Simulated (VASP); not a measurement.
The system is ZnCo3.

```
CELL_PARAMETERS angstrom
0.00000 2.84463 2.84463
2.84463 0.00000 2.84463
2.84463 2.84463 0.00000
ATOMIC_POSITIONS crystal
Zn 0.00000 0.00000 0.00000
Co 0.25000 0.25000 0.25000
Co 0.75000 0.75000 0.75000
Co 0.50000 0.50000 0.50000
```

Base run:

```yaml
Program: VASP 6.6.1
Functional: LDA
Potentials_or_basis: VASP PAW LDA potentials, release 64 (Zn, Co)
Cutoff: 600 eV
k_mesh: 7 × 7 × 7
Occupations: fermi-dirac, width 0.05 eV
Spin: collinear spin
Starting_moments: "[0.0, 1.34, -1.34, 0.0] μB"
Fixed_moment: 0 μB
```

Its results: pressure -18.0 GPa; site moments Zn +0.00; Co +1.13, -1.13, +0.00 μB.

Question: The run is repeated on the same cell with these changes: fixed moment from 0 μB to 2.2 μB; moments at the start from [0.0, 1.34, -1.34, 0.0] to [-0.04, 0.72, 0.72, 1.15]. What comes out?

Answer: Pressure -19.4 GPa; site moments Zn -0.04; Co +0.64, +1.00 (each value once) μB.

Caveats: the cell stands under tension; the total moment is fixed, so each spin has its own Fermi level (at least some runs); the total moment is fixed, so each spin has its own Fermi level and the state may be an excited one (at least some runs).

Run times: of two timed runs behind this (LDA single point; inputs of 4 atoms), the shorter took 2.2 min of wall time and the longer 2.8 min, on one MPI rank of Intel Xeon 8259CL. Launch command: `mpirun -np 1 vasp_std > vasp.out`. The hosts were shared with other jobs, which can slow a run.
